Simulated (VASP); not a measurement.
# BN (F-43m) in VASP: notebook, part 2 of 2

VASP 6.6.1. Earlier steps stand in the parts before.

## 3. Single point, LDA

This run uses another cell than the first one, of 5.53 Å³/atom.

INCAR reads:

```
PREC = Accurate
ENCUT = 600
EDIFF = 1E-6
ISMEAR = 0
SIGMA = 0.01
LREAL = F
LASPH = T
NELM = 120
ALGO = Normal
ISIF = 2
LWAVE = F
LCHARG = T
LELF = T
LVHAR = T
NBANDS = 11
GGA_COMPAT = F
```

KPOINTS reads:

```
regular mesh
0
Gamma
  12 12 12
```

POSCAR reads:

```
BN
1.0
    0.0000000000      1.7682130450      1.7682130450
    1.7682130450      0.0000000000      1.7682130450
    1.7682130450      1.7682130450      0.0000000000
B N
1 1
Direct
    0.0000000000      0.0000000000      0.0000000000
    0.7500000000      0.7500000000      0.7500000000
```

Potentials or basis: VASP PAW LDA potentials, release 64 (B, N).

On the command line:

```bash
> cat potpaw_LDA.64/B/POTCAR potpaw_LDA.64/N/POTCAR > POTCAR
> mpirun -np 1 vasp_std > vasp.out
```

OUTCAR:

```text
PREC = Accurate
   ENCUT = 600
   EDIFF = 1E-6
   ISMEAR = 0
   LREAL = F
   LASPH = T
   NELM = 120
   ISIF = 2

 ion  position               nearest neighbor table
   1  0.000  0.000  0.000-   2 1.53   2 1.53   2 1.53   2 1.53
   2  0.750  0.750  0.750-   1 1.53   1 1.53   1 1.53   1 1.53

  LATTYP: Found a face centered cubic cell.
 ALAT       =     3.5364260900

  Lattice vectors:

 A1 = (   0.0000000000,   1.7682130450,   1.7682130450)
 A2 = (   1.7682130450,   0.0000000000,   1.7682130450)
 A3 = (   1.7682130450,   1.7682130450,   0.0000000000)

Analysis of symmetry for initial positions (statically):
=====================================================================
 Subroutine PRICEL returns:
 Original cell was already a primitive cell.

 Routine SETGRP: Setting up the symmetry group for a
 face centered cubic supercell.

 Subroutine GETGRP returns: Found 24 space group operations
 (whereof 24 operations were pure point group operations)
 out of a pool of 48 trial point group operations.

The static configuration has the point symmetry T_d .

Analysis of symmetry for dynamics (positions and initial velocities):
=====================================================================
 Subroutine PRICEL returns:
 Original cell was already a primitive cell.

 Routine SETGRP: Setting up the symmetry group for a
 face centered cubic supercell.

 Subroutine GETGRP returns: Found 24 space group operations
 (whereof 24 operations were pure point group operations)
 out of a pool of 48 trial point group operations.

The dynamic configuration has the point symmetry T_d .

 Subroutine INISYM returns: Found 24 space group operations
 (whereof 24 operations are pure point group operations),
 and found     1 'primitive' translations

----------------------------------------------------------------------------------------
[... 118 lines left out ...]
   GGA     = CA    functional components
   LHFCALC =     F    Hartree Fock is set to
   AEXX    =    0.0000 exact exchange contribution
   IVDW    =     0    specifies the selected vdW correction
   LEPSILON=     F    determine dielectric tensor
   LRPA    =     F    only Hartree local field effects (RPA)
 non-spin polarized calculation
 Gauss-broadening in eV      SIGMA  =   0.01
  energy-cutoff  :      600.00
  volume of cell :       11.06
 maximum number of plane-waves:       380
   NGX =  9   NGY =  9   NGZ =  9

 number of electron       7.9999999 magnetization

 Free energy of the ion-electron system (eV)
  ---------------------------------------------------
  ext. energy  EPLUGINS =         0.00000000
  ---------------------------------------------------
  free energy    TOTEN  =       -19.39262651 eV

  energy without entropy =      -19.39262651  energy(sigma->0) =      -19.39262651

 E-fermi :   8.3395     XC(G=0): -13.4247

 val. band max:        8.2358324606   @ k =   0.0000   0.0000   0.0000
 cond. band min:      12.6549557811   @ k =   0.5000   0.5000   0.0000
 fundamental gap:      4.4191233205
 Fermi energy:         8.3395347081

 k-point     1 :       0.0000    0.0000    0.0000
  band No.  band energies     occupation
      1     -12.5998      2.00000
      2       8.2358      2.00000
      3       8.2358      2.00000
      4       8.2358      2.00000
      5      17.2304      0.00000
      6      17.2304      0.00000
      7      17.2304      0.00000
      8      19.7664      0.00000
      9      33.9902      0.00000
     10      36.8481      0.00000
     11      36.8481      0.00000
[... 309 lines left out ...]
 k-point    24 :      -0.4167    0.1667    0.0000
  band No.  band energies     occupation
      1      -7.6120      2.00000
      2      -2.3601      2.00000
      3       3.8953      2.00000
      4       5.4800      2.00000
      5      17.7413      0.00000
      6      20.8297      0.00000
      7      21.2631      0.00000
      8      24.6258      0.00000
      9      29.8195      0.00000
     10      34.2490      0.00000
     11      35.9857      0.00000

 [... further k-points ...]

------------------------ aborting loop because EDIFF is reached ----------------------------------------

  FORCE on cell =-STRESS in cart. coord.  units (eV):
  Direction    XX          YY          ZZ          XY          YZ          ZX
  --------------------------------------------------------------------------------------
  -------------------------------------------------------------------------------------
  Total        1.1666009      1.1666009      1.1666009     -0.0000000     -0.0000000     -0.0000000
  in kB      169.0437457    169.0437457    169.0437457     -0.0000000     -0.0000000     -0.0000000
  external PRESSURE =     169.0437457 kB  Pullay stress =       0.0000000 kB

 VOLUME and BASIS-vectors are now :
 -----------------------------------------------------------------------------
  energy-cutoff  :      600.00
  volume of cell :       11.06
      direct lattice vectors                 reciprocal lattice vectors
     0.000000000  1.768213045  1.768213045    -0.282771356  0.282771356  0.282771356
     1.768213045  0.000000000  1.768213045     0.282771356 -0.282771356  0.282771356
     1.768213045  1.768213045  0.000000000     0.282771356  0.282771356 -0.282771356

 POSITION                                       TOTAL-FORCE (eV/Angst)
 -----------------------------------------------------------------------------------
      0.00000      0.00000      0.00000         0.000000     -0.000000     -0.000000
      2.65232      2.65232      2.65232        -0.000000      0.000000      0.000000
 -----------------------------------------------------------------------------------
    total drift:                                0.000000      0.000000      0.000000

  FREE ENERGIE OF THE ION-ELECTRON SYSTEM (eV)
  ---------------------------------------------------
  free  energy   TOTEN  =       -19.3926265148 eV

  energy  without entropy=      -19.3926265148  energy(sigma->0) =      -19.39262651
```

OSZICAR:

```text
N       E                     dE             d eps       ncg     rms          rms(c)
DAV:   1     0.113384485690E+02    0.11338E+02   -0.55616E+03  1624   0.816E+02
DAV:   2    -0.201572054275E+02   -0.31496E+02   -0.30566E+02  1842   0.168E+02
DAV:   3    -0.206506957014E+02   -0.49349E+00   -0.49276E+00  1884   0.176E+01
DAV:   4    -0.206511871256E+02   -0.49142E-03   -0.49142E-03  1698   0.691E-01
DAV:   5    -0.206511875515E+02   -0.42588E-06   -0.42586E-06  1821   0.194E-02    0.686E+00
DAV:   6    -0.195601786121E+02    0.10910E+01   -0.31855E+00  1590   0.104E+01    0.328E+00
DAV:   7    -0.194261245141E+02    0.13405E+00   -0.11507E-01  1821   0.274E+00    0.184E+00
DAV:   8    -0.193927856877E+02    0.33339E-01   -0.47707E-02  1767   0.150E+00    0.206E-01
DAV:   9    -0.193926416486E+02    0.14404E-03   -0.87731E-04  1740   0.270E-01    0.856E-02
DAV:  10    -0.193926260769E+02    0.15572E-04   -0.41203E-05  1782   0.602E-02    0.148E-02
DAV:  11    -0.193926265148E+02   -0.43791E-06   -0.10798E-06  1104   0.764E-03
   1 F= -.19392627E+02 E0= -.19392627E+02  d E =-.193199E-51
```

stdout:

```text
POSCAR found type information on POSCAR B N
 POSCAR found :  2 types and       2 ions
 scaLAPACK will be used
 LDA part: xc-table for (Slater(with rela. corr.)+CA(PZ))
 , standard interpolation
 POSCAR, INCAR and KPOINTS ok, starting setup
 FFT: planning ... GRIDC
 FFT: planning ... GRID_SOFT
 FFT: planning ... GRID
 WAVECAR not read
 entering main loop
```

Run time: 8.7 s. Hardware: 1 thread of Intel Xeon 8481C, shared host; peak memory 0.12 GiB.

What came out:

```yaml
Free_energy: -19.3926 eV
Pressure: 16.9 GPa
Band_gap_on_the_k_mesh: 4.42 eV (least direct gap 8.99 eV)
```

Caveat: the cell stands under pressure.
